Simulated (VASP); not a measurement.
Wanted: the native input for a VASP 6.6.1 run.

| Property | Result |
| --- | --- |
| Task | relaxation of cell and atoms |
| Functional | PBE |
| Potentials or basis | VASP PAW PBE potentials, release 64 (Tl_d, Br) |
| Cutoff | 500 eV |
| k mesh | 7 × 7 × 7 |
| Occupations | fermi-dirac, width 0.05 eV |
| Spin | no spin polarisation |
| Target pressure | 5 GPa |
| Dipole correction | no |
| Further INCAR settings | ALGO = Normal; EDIFF = 1e-07; IBRION = 2; EDIFFG = -0.01; NSW = 80; ISIF = 3 |

The structure of TlBr lies in POSCAR:

```
TlBr
1.0
    3.9800000000      0.0000000000      0.0000000000
    0.0000000000      3.9800000000      0.0000000000
    0.0000000000      0.0000000000      3.9800000000
Tl Br
1 1
Direct
    0.0000000000      0.0000000000      0.0000000000
    0.5000000000      0.5000000000      0.5000000000
```

These files were run (other wordings do the same):

INCAR

```
SYSTEM = TlBr
PREC = Accurate
ENCUT = 500
EDIFF = 1E-7
ISMEAR = -1
SIGMA = 0.05
LREAL = .False.
LASPH = .True.
NELM = 120
ALGO = Normal
ISIF = 3
LWAVE = .False.
LCHARG = .False.
GGA = PE
IBRION = 2
NSW = 80
EDIFFG = -0.01
PSTRESS = 50.0
GGA_COMPAT = .False.
NELMIN = 4
```

KPOINTS

```
regular mesh
0
Gamma
  7 7 7
  0 0 0
```

Potentials or basis: VASP PAW PBE potentials, release 64 (Tl_d, Br).

Launch:

```bash
$ cat potpaw_PBE.64/Tl_d/POTCAR potpaw_PBE.64/Br/POTCAR > POTCAR
$ mpirun -np 1 vasp_std > vasp.out
```

Results of the run:

The relaxed volume is 28.17 Å³/atom. The relaxed cell is a = 3.834 Å, b = 3.834 Å, c = 3.834 Å, α = 90.00°, β = 90.00°, γ = 90.00° and the space group after relaxing (to 0.1 Å) is Pm-3m (No. 221). The energy change on relaxing (the run minimises the enthalpy) is +60.6 meV/atom and the ionic steps are 3. The pressure after relaxing is 5.0 GPa and the band gap on the k mesh is 2.13 eV.

Caveat: the cell is relaxed towards a set pressure, so the run minimises the enthalpy, not the energy; spin-orbit coupling is left out, which moves the levels of the heavy elements; an odd mesh through Γ misses points on the zone boundary, where band edges can lie.

Run time: 84 s on 1 thread of Intel Xeon 8259CL, on a shared host, peak memory 0.15 GiB.
